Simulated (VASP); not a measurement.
BF, 4 atoms in the cell. It takes space group Cmcm (No. 63, orthorhombic). The conventional cell has a = 3.511 Å, b = 9.129 Å, c = 3.072 Å, α = 90.00°, β = 90.00°, γ = 90.00°. Within 1.8 Å of B (site symmetry m2m) lie 1 F at 1.32 Å and 2 B at 1.76 Å. F (site symmetry m2m) has 1 B at 1.32 Å within 1.8 Å. The cell was generated, and may not be a known phase.

- Program: VASP 6.6.1
- Task: single point
- Functional: PBE
- Potentials or basis: VASP PAW PBE potentials, release 64 (B, F)
- Cutoff: 600 eV
- k mesh: 6 × 6 × 6
- Occupations: gaussian, width 0.1 eV
- Spin: no spin polarisation
- Dipole correction: no
- Further INCAR settings: ALGO = Normal; EDIFF = 1e-06; NBANDS = 18

Potentials or basis: VASP PAW PBE potentials, release 64 (B, F).

Command:

```console
$ cat potpaw_PBE.64/B/POTCAR potpaw_PBE.64/F/POTCAR > POTCAR
$ mpirun -np 1 vasp_std > vasp.out
```

Hardware: 1 thread of Intel(R) Xeon(R) Processor (Emerald Rapids), with other jobs on the host.

Question: How long does it take, and how much memory?

Answer: It took 26 s on 1 thread of Intel(R) Xeon(R) Processor (Emerald Rapids) (shared host), peak memory 0.21 GiB. Counts: scf iterations 13, k points 52.
